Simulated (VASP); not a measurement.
Write the native input for VASP 6.6.1 that does the following.

```yaml
Task: single point
Functional: PBE
Potentials_or_basis: VASP PAW PBE potentials, release 64 (In_d, Pd)
Cutoff: 520 eV
k_mesh: 14 × 14 × 14
Occupations: gaussian, width 0.15 eV
Spin: no spin polarisation
Dipole_correction: no
Further_INCAR_settings: ALGO = Fast; EDIFF = 1e-06; NBANDS = 18
```

The structure of InPd lies in POSCAR:

```
InPd
1.0
    3.3052635960      0.0000000000      0.0000000000
    0.0000000000      3.3052635960      0.0000000000
    0.0000000000      0.0000000000      3.3052635960
In Pd
1 1
Direct
   -0.0107680832      0.0000000000      0.0000000000
    0.5116178329      0.5000000000      0.5000000000
```

This cell differs from its parent crystal: atoms displaced along a vibrational mode.

These files were run (other wordings do the same):

INCAR

```
PREC = Accurate
ENCUT = 520
EDIFF = 1E-6
ISMEAR = 0
SIGMA = 0.15
LREAL = False
LASPH = True
NELM = 60
ALGO = Fast
ISIF = 2
LWAVE = False
LCHARG = True
GGA = PE
LELF = True
LVHAR = True
NBANDS = 18
```

KPOINTS

```
regular mesh
0
Gamma
  14 14 14
```

Potentials or basis: VASP PAW PBE potentials, release 64 (In_d, Pd).

Launch:

```bash
$ cat potpaw_PBE.64/In_d/POTCAR potpaw_PBE.64/Pd/POTCAR > POTCAR
$ mpirun -np 1 vasp_std > vasp.out
```

Results of the run:

```json
{
 "Pressure": "0.3 GPa",
 "Largest force": "0.263 eV/Å",
 "Band gap on the k mesh": "zero (an odd number of electrons rules out a gap without spin polarisation)"
}
```

Caveat: the cell differs from its parent crystal (atoms displaced along a vibrational mode); spin-orbit coupling is left out, which moves the levels of the heavy elements.

It took 97 s on 1 thread of Oxide Virtual Turin-like Processor, on a shared host, peak memory 0.28 GiB.
